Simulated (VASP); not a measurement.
Input of a VASP 6.6.1 run:

The input INCAR:

```
SYSTEM = C
  PREC = Accurate
  ENCUT = 600
  EDIFF = 1E-6
  ISMEAR = -1
  SIGMA = 0.03
  LREAL = .FALSE.
  LASPH = .TRUE.
  NELM = 120
  ALGO = Normal
  ISIF = 2
  LWAVE = .FALSE.
  LCHARG = .FALSE.
  NBANDS = 11
  GGA_COMPAT = .FALSE.
```

Contents of KPOINTS:

```
regular mesh
0
G
  16 16 16
  0 0 0
```

Contents of POSCAR:

```
C
1.0
    0.0000000000      1.7834000000      1.7655660000
    1.7834000000      0.0000000000      1.7655660000
    1.7834000000      1.7834000000      0.0000000000
C
2
Direct
    0.5000000000      0.5000000000      0.5000000000
    0.7500000000      0.7500000000      0.7500000000
```

Potentials or basis: VASP PAW LDA potentials, release 64 (C).

Command:

```sh
$ cat potpaw_LDA.64/C/POTCAR > POTCAR
$ mpirun -np 1 vasp_std > vasp.out
```

(1) Estimate the pressure.

(2) Estimate the band gap on the k mesh.

## Answers

(1) -8.1 GPa.

(2) 3.86 eV (least direct gap 5.39 eV).

Caveat: the cell differs from its parent crystal (zz strain of -1 %); the stress differs along the axes, from -11 to -2 GPa.

Run time: the LDA single point behind this (2 atoms in its input) took 48 s (wall time) on one MPI rank of Intel Xeon (Emerald Rapids). The host was shared, so the time is rough.
